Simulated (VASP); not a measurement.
# ZnSn2N (P6/mmm) in VASP: single point with PBE

Aim: the single point of ZnSn2N with PBE.

Program: VASP 6.6.1. These are calculated values, not measurements. Logs are shortened: lines on timing, memory, paths and dates and some standing lists are left out, and cuts for length are marked.

## Step 1: The cell of the first run

Symmetry: P6/mmm, No. 191, hexagonal system. The conventional cell has a = 5.379 Å, b = 5.379 Å, c = 3.578 Å, α = 90.00°, β = 90.00°, γ = 120.00°. Within 2.4 Å of Zn (site symmetry 6/mmm) lie 2 N at 1.79 Å. Sn (site symmetry -6m2) has 5 Sn at 3.11 to 3.58 Å and 3 Zn at 3.11 Å and 6 N at 3.58 Å within 4.1 Å. Within 2.4 Å of N (site symmetry 6/mmm) lie 2 Zn at 1.79 Å.

The cell was generated, and may not be a known phase.

## Step 2: Single point, PBE

Contents of INCAR:

```
SYSTEM = ZnSn2N
PREC = Accurate ; ENCUT = 600
EDIFF = 1E-6 ; ISMEAR = 0
SIGMA = 0.2 ; LREAL = .False.
LASPH = .True. ; NELM = 120
ALGO = Normal ; ISIF = 2
LWAVE = .False. ; LCHARG = .False.
GGA = PE ; NBANDS = 30
GGA_COMPAT = .False.
```

Contents of KPOINTS:

```
Automatic mesh
0
Gamma
  5 5 4
  0 0 0
```

Contents of POSCAR:

```
ZnSn2N
1.0
    5.3793350852      0.0000000000      0.0000000000
   -2.6896675426      4.6586408392      0.0000000000
    0.0000000000      0.0000000000      3.5784112519
Zn Sn N
1 2 1
Direct
    0.0000000000      0.0000000000      0.5000000000
    0.3333333333      0.6666666667      0.5000000000
    0.6666666667      0.3333333333      0.5000000000
    0.0000000000      0.0000000000      0.0000000000
```

Potentials or basis: VASP PAW PBE potentials, release 64 (Zn, Sn_d, N).

Launch:

```console
> cat potpaw_PBE.64/Zn/POTCAR potpaw_PBE.64/Sn_d/POTCAR potpaw_PBE.64/N/POTCAR > POTCAR
> mpirun -np 1 vasp_std > vasp.out
```

OUTCAR:

```text
SYSTEM = ZnSn2N
   PREC = Accurate
   ENCUT = 600
   EDIFF = 1E-6
   ISMEAR = 0
   LREAL = .False.
   LASPH = .True.
   NELM = 120
   ISIF = 2
   GGA = PE

 ion  position               nearest neighbor table
   1  0.000  0.000  0.500-   4 1.79   4 1.79   2 3.11   3 3.11   2 3.11   3 3.11   3 3.11   2 3.11

   2  0.333  0.667  0.500-   3 3.11   1 3.11   3 3.11   1 3.11   1 3.11   3 3.11
   3  0.667  0.333  0.500-   2 3.11   1 3.11   2 3.11   1 3.11   1 3.11   2 3.11
   4  0.000  0.000  0.000-   1 1.79   1 1.79

  LATTYP: Found a hexagonal cell.
 ALAT       =     5.3793350852
 C/A-ratio  =     0.6652144169

  Lattice vectors:

 A1 = (   5.3793350852,   0.0000000000,   0.0000000000)
 A2 = (  -2.6896675426,   4.6586408392,   0.0000000000)
 A3 = (   0.0000000000,   0.0000000000,   3.5784112519)

Analysis of symmetry for initial positions (statically):
=====================================================================
 Subroutine PRICEL returns:
 Original cell was already a primitive cell.

 Routine SETGRP: Setting up the symmetry group for a
 hexagonal supercell.

 Subroutine GETGRP returns: Found 24 space group operations
 (whereof 24 operations were pure point group operations)
 out of a pool of 24 trial point group operations.

The static configuration has the point symmetry D_6h.

Analysis of symmetry for dynamics (positions and initial velocities):
=====================================================================
 Subroutine PRICEL returns:
 Original cell was already a primitive cell.

 Routine SETGRP: Setting up the symmetry group for a
 hexagonal supercell.

 Subroutine GETGRP returns: Found 24 space group operations
 (whereof 24 operations were pure point group operations)
 out of a pool of 24 trial point group operations.

The dynamic configuration has the point symmetry D_6h.

 Subroutine INISYM returns: Found 24 space group operations
 (whereof 24 operations are pure point group operations),
 and found     1 'primitive' translations

----------------------------------------------------------------------------------------

                                     Primitive cell

  volume of cell :      89.6764

  direct lattice vectors                    reciprocal lattice vectors
     5.379335085  0.000000000  0.000000000     0.185896581  0.107327441  0.000000000
    -2.689667543  4.658640839  0.000000000     0.000000000  0.214654882  0.000000000
     0.000000000  0.000000000  3.578411252     0.000000000  0.000000000  0.279453626

  length of vectors
     5.379335085  5.379335085  3.578411252     0.214654882  0.214654882  0.279453626

  position of ions in fractional coordinates (direct lattice)
     0.000000000  0.000000000  0.500000000
     0.333333333  0.666666667  0.500000000
     0.666666667  0.333333333  0.500000000
     0.000000000  0.000000000  0.000000000

  ion indices of the primitive-cell ions
   primitive index   ion index
                 1           1
                 2           2
                 3           3
                 4           4

----------------------------------------------------------------------------------------

 KPOINTS: Automatic mesh

Automatic generation of k-mesh.
 Grid dimensions read from file:
 generate k-points for:    5    5    4

 Generating k-lattice:

  Cartesian coordinates                     Fractional coordinates (reciprocal lattice)
     0.037179316  0.021465488  0.000000000     0.200000000  0.000000000  0.000000000
     0.000000000  0.042930976  0.000000000     0.000000000  0.200000000  0.000000000
     0.000000000  0.000000000  0.069863407     0.000000000  0.000000000  0.250000000

  Length of vectors
     0.042930976  0.042930976  0.069863407

  Shift w.r.t. Gamma in fractional coordinates (k-lattice)
     0.000000000  0.000000000  0.000000000

 Subroutine IBZKPT returns following result:
 ===========================================

 Found     15 irreducible k-points:

 Following reciprocal coordinates:
            Coordinates               Weight
  0.000000  0.000000  0.000000      1.000000
  0.200000  0.000000  0.000000      6.000000
  0.400000 -0.000000  0.000000      6.000000
  0.200000  0.200000  0.000000      6.000000
  0.400000  0.200000  0.000000      6.000000
  0.000000  0.000000  0.250000      2.000000
  0.200000  0.000000  0.250000     12.000000
  0.400000 -0.000000  0.250000     12.000000
  0.200000  0.200000  0.250000     12.000000
  0.400000  0.200000  0.250000     12.000000
  0.000000  0.000000  0.500000      1.000000
  0.200000  0.000000  0.500000      6.000000
  0.400000 -0.000000  0.500000      6.000000
  0.200000  0.200000  0.500000      6.000000
  0.400000  0.200000  0.500000      6.000000
   k-points           NKPTS =     15   k-points in BZ     NKDIM =     15   number of bands    NBANDS=     30
   number of dos      NEDOS =    301   number of ions     NIONS =      4
   total plane-waves  NPLWV =  69120
   dimension x,y,z NGX =    48 NGY =   48 NGZ =   30
   dimension x,y,z NGXF=    96 NGYF=   96 NGZF=   60
   ions per type =               1   2   1
   NGX,Y,Z   is equivalent  to a cutoff of  14.83, 14.83, 13.94 a.u.
   NGXF,Y,Z  is equivalent  to a cutoff of  29.67, 29.67, 27.87 a.u.
 SYSTEM =  ZnSn2N
   PREC   = accura    normal or accurate (medium, high low for compatibility)
   ISTART =      0    job   : 0-new  1-cont  2-samecut
   ICHARG =      2    charge: 1-file 2-atom 10-const
   ISPIN  =      1    spin polarized calculation?
   LNONCOLLINEAR =      F non collinear calculations
   LSORBIT =      F    spin-orbit coupling
   LASPH  =      T    aspherical Exc in radial PAW
   ENCUT  =  600.0 eV  44.10 Ry    6.64 a.u.  10.74 10.74  7.15*2*pi/ulx,y,z
   NELM   =    120;   NELMIN=  2; NELMDL= -5     # of ELM steps
   EDIFF  = 0.1E-05   stopping-criterion for ELM
   LREAL  =      F    real-space projection
   EDIFFG = 0.1E-04   stopping-criterion for IOM
   NSW    =      0    number of steps for IOM
   IBRION =     -1    ionic relax: 0-MD 1-quasi-New 2-CG
   NFREE  =      0    steps in history (QN), initial steepest desc. (CG)
   ISIF   =      2    stress and relaxation
   ISYM   =      2    0-nonsym 1-usesym 2-fastsym
   POTIM  = 0.5000    time-step for ionic-motion
   TEBEG  =    0.0;   TEEND  =   0.0 temperature during run
   PSTRESS=    0.0 pullay stress
   NELECT =      45.0000    total number of electrons
   NUPDOWN=      -1.0000    fix difference up-down
   EMIN   =  10.00;   EMAX   =-10.00  energy-range for DOS
   EFERMI =   0.00;   METHOD = LEGACY
   ISMEAR =     0;   SIGMA  =   0.20  broadening in eV -4-tet -1-fermi 0-gaus
   EFERMI_NEDOS =   21; number of points for ismear=-14 and -15
   IALGO  =     38    algorithm
   IMIX   =      4    mixing-type and parameters
     AMIX     =   0.40;   BMIX     =  1.00
     AMIX_MAG =   1.60;   BMIX_MAG =  1.00
  volume/ion in A,a.u.               =      22.42       151.29
  Fermi-wavevector in a.u.,A,eV,Ry     =   1.300927  2.458396 23.026656  1.692411
  Thomas-Fermi vector in A             =   2.432094
   LORBIT       =      0    0 simple, 1 ext, 2 COOP (PROOUT), +10 PAW based schemes
   GGA     = PE    functional components
   LHFCALC =     F    Hartree Fock is set to
   AEXX    =    0.0000 exact exchange contribution
   IVDW    =     0    specifies the selected vdW correction
   LEPSILON=     F    determine dielectric tensor
   LRPA    =     F    only Hartree local field effects (RPA)
 non-spin polarized calculation
 Gauss-broadening in eV      SIGMA  =   0.20
  energy-cutoff  :      600.00
  volume of cell :       89.68
 maximum number of plane-waves:      3010
 NGX is ok and might be reduce to    48

 number of electron      45.0000003 magnetization

 Free energy of the ion-electron system (eV)
  ---------------------------------------------------
  ext. energy  EPLUGINS =         0.00000000
  ---------------------------------------------------
  free energy    TOTEN  =       -14.17341376 eV

  energy without entropy =      -14.11914670  energy(sigma->0) =      -14.14628023

 E-fermi :   4.9278     XC(G=0):  -9.8934

 val. band max:        4.8331274392   @ k =   0.4000  -0.0000   0.2500
 cond. band min:       4.9375775535   @ k =   0.4000   0.2000   0.5000
 fundamental gap:      0.1044501142
 Fermi energy:         4.9277843136

 k-point     1 :       0.0000    0.0000    0.0000
  band No.  band energies     occupation
      1     -16.7320      2.00000
      2     -16.6127      2.00000
      3     -16.6127      2.00000
      4     -16.6087      2.00000
      5     -16.6042      2.00000
      6     -16.6042      2.00000
[... 22 lines left out ...]
     29      12.2208      0.00000
     30      16.0268      0.00000

 k-point     2 :       0.2000    0.0000    0.0000
  band No.  band energies     occupation
      1     -16.7273      2.00000
      2     -16.6497      2.00000
      3     -16.6269      2.00000
      4     -16.6145      2.00000
      5     -16.6083      2.00000
      6     -16.5827      2.00000
[... 22 lines left out ...]
     29      12.5122      0.00000
     30      13.9410      0.00000

 k-point     3 :       0.4000   -0.0000    0.0000
  band No.  band energies     occupation
      1     -16.7140      2.00000
      2     -16.6882      2.00000
      3     -16.6519      2.00000
      4     -16.6173      2.00000
      5     -16.5990      2.00000
      6     -16.5791      2.00000
[... 22 lines left out ...]
     29      11.5084      0.00000
     30      12.1034      0.00000

 k-point     4 :       0.2000    0.2000    0.0000
  band No.  band energies     occupation
      1     -16.7185      2.00000
      2     -16.6748      2.00000
      3     -16.6579      2.00000
      4     -16.6176      2.00000
      5     -16.5996      2.00000
      6     -16.5657      2.00000
[... 22 lines left out ...]
     29      11.3457      0.00000
     30      13.7046      0.00000

 k-point     5 :       0.4000    0.2000    0.0000
  band No.  band energies     occupation
      1     -16.7039      2.00000
      2     -16.6972      2.00000
      3     -16.6732      2.00000
      4     -16.6196      2.00000
      5     -16.5900      2.00000
      6     -16.5723      2.00000
[... 22 lines left out ...]
     29      12.1890      0.00000
     30      12.3996      0.00000
[... 229 lines left out ...]
     29      11.0378      0.00000
     30      12.4708      0.00000

 k-point    13 :       0.4000   -0.0000    0.5000
  band No.  band energies     occupation
      1     -16.6639      2.00000
      2     -16.6488      2.00000
      3     -16.6453      2.00000
      4     -16.6398      2.00000
      5     -16.6254      2.00000
      6     -16.5851      2.00000
[... 22 lines left out ...]
     29      11.1949      0.00000
     30      11.6989      0.00000

 k-point    14 :       0.2000    0.2000    0.5000
  band No.  band energies     occupation
      1     -16.6648      2.00000
      2     -16.6458      2.00000
      3     -16.6417      2.00000
      4     -16.6382      2.00000
      5     -16.6256      2.00000
      6     -16.5845      2.00000
[... 22 lines left out ...]
     29      11.2968      0.00000
     30      12.2960      0.00000

 k-point    15 :       0.4000    0.2000    0.5000
  band No.  band energies     occupation
      1     -16.6756      2.00000
      2     -16.6484      2.00000
      3     -16.6464      2.00000
      4     -16.6424      2.00000
      5     -16.6152      2.00000
      6     -16.5951      2.00000
[... 22 lines left out ...]
     29      11.7047      0.00000
     30      12.5785      0.00000

------------------------ aborting loop because EDIFF is reached ----------------------------------------

  FORCE on cell =-STRESS in cart. coord.  units (eV):
  Direction    XX          YY          ZZ          XY          YZ          ZX
  --------------------------------------------------------------------------------------
  -------------------------------------------------------------------------------------
  Total        0.2395524      0.2395524      0.1118773      0.0000000      0.0000000      0.0000000
  in kB        4.2798946      4.2798946      1.9988241      0.0000000      0.0000000      0.0000000
  external PRESSURE =       3.5195377 kB  Pullay stress =       0.0000000 kB

 VOLUME and BASIS-vectors are now :
 -----------------------------------------------------------------------------
  energy-cutoff  :      600.00
  volume of cell :       89.68
      direct lattice vectors                 reciprocal lattice vectors
     5.379335085  0.000000000  0.000000000     0.185896581  0.107327441  0.000000000
    -2.689667543  4.658640839  0.000000000     0.000000000  0.214654882  0.000000000
     0.000000000  0.000000000  3.578411252     0.000000000  0.000000000  0.279453626

 POSITION                                       TOTAL-FORCE (eV/Angst)
 -----------------------------------------------------------------------------------
      0.00000      0.00000      1.78921         0.000000      0.000000      0.000000
     -0.00000      3.10576      1.78921         0.000000     -0.000000     -0.000000
      2.68967      1.55288      1.78921        -0.000000      0.000000      0.000000
      0.00000      0.00000      0.00000         0.000000      0.000000      0.000000
 -----------------------------------------------------------------------------------
    total drift:                               -0.000000      0.000000     -0.000000

  FREE ENERGIE OF THE ION-ELECTRON SYSTEM (eV)
  ---------------------------------------------------
  free  energy   TOTEN  =       -14.1734137586 eV

  energy  without entropy=      -14.1191467036  energy(sigma->0) =      -14.14628023
```

Wall time 69 s (1 thread of Intel Xeon 8481C, shared host); peak memory 0.27 GiB.

What came out:

| Quantity | Value |
| --- | --- |
| Free energy | -14.1734 eV |
| Pressure | 0.4 GPa |
| Band gap on the k mesh | zero (an odd number of electrons rules out a gap without spin polarisation) |

Caveat: the k points lie up to 0.44 Å⁻¹ apart, too coarse for converged energies and pressures of a metal; spin-orbit coupling is left out, which moves the levels of the heavy elements.

The gap in the log of VASP goes by the Fermi energy; the results here count the filled bands.